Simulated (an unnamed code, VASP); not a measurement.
One calculation of Au, two programs

POSCAR

```
Au
1.0
    0.0000000000      2.1477750000      2.0966375000
    2.1477750000      0.0000000000      2.0966375000
    2.1477750000      2.1477750000      0.0000000000
Au
1
Direct
    0.0000000000      0.0000000000      0.0000000000
```

INCAR.step1

```
PREC = Accurate
ENCUT = 520
ISMEAR = 0
SIGMA = 0.15
LREAL = False
LASPH = True
NELM = 80
NBANDS = 12
GGA = PE
ALGO = Normal
EDIFF = 1E-4
LWAVE = True
LCHARG = False
```

INCAR.step2

```
PREC = Accurate
ENCUT = 520
EDIFF = 1E-7
ISMEAR = 0
SIGMA = 0.15
LREAL = False
LASPH = True
NELM = 80
ALGO = Normal
ISIF = 2
LWAVE = False
LCHARG = True
METAGGA = R2SCAN
LMIXTAU = True
LELF = True
LVHAR = True
NBANDS = 12
ISTART = 1
```

File KPOINTS:

```
regular mesh
0
Gamma
  20 20 20
```

Input for the unnamed code:

```yaml
crystal:
  lattice:
    - [0.0, 2.147775, 2.0966375]
    - [2.147775, 0.0, 2.0966375]
    - [2.147775, 2.147775, 0.0]
  atoms:
    - { symbol: Au, position: [0.0, 0.0, 0.0] }
basis:
  ecutwfc: 500
kpoints:
  mp_grid: { grid: [20, 20, 20] }
hamiltonian:
  xc: r2scan
scf:
  occupations: { method: gaussian, width: 0.15 }
output:
  forces: true
  stress: true
  eigenvalues: true
```

Change from the starting cell: strain +0.050 along x and y, +0.025 along z, atoms carried along.

Alike in both runs: task single point; functional r2SCAN; k mesh 20 × 20 × 20; occupations gaussian, width 0.15 eV; no spin polarisation.

|  | VASP | unnamed code |
| --- | --- | --- |
| version | VASP 6.6.1 | unnamed code |
| potentials or method | VASP PAW PBE potentials, release 64 (Au) | scalar-relativistic, plane waves, PAW |
| plane-wave cutoff (eV) | 520 | 500 |
| valence electrons in the cell | 11 | 19 |

|  | VASP | unnamed code | unnamed code less VASP |
| --- | --- | --- | --- |
| gap on the k mesh at the Fermi level (eV) | none | none | - |
| pressure (GPa) | -11.1 | -11.2 | -0.10 |
| traceless stress, the component that is largest in VASP (GPa) | 0.32 | 0.31 | -0.007 |

VASP's potentials were made for PBE, not for r2SCAN. A gap of «none» marks a metal or a gap that the smearing closes. VASP's potentials hold 11 valence electrons a cell and the unnamed code's 19, so a difference there can come from the potentials and not from the codes.

Spin-orbit coupling is off throughout.

Time and hardware:

- unnamed code: 12 s of wall time on 1 thread of an Intel Xeon Platinum 8488C (Sapphire Rapids), started by `dft run input.yaml --threads 1 --pin off --max-ram 2560MiB --backend cpu --events-out ev --progress --plain --runs-dir out`.

Each run was timed once on a host shared with other jobs, which can slow it. A time includes anything else that the run computed. The unnamed code was a development build.
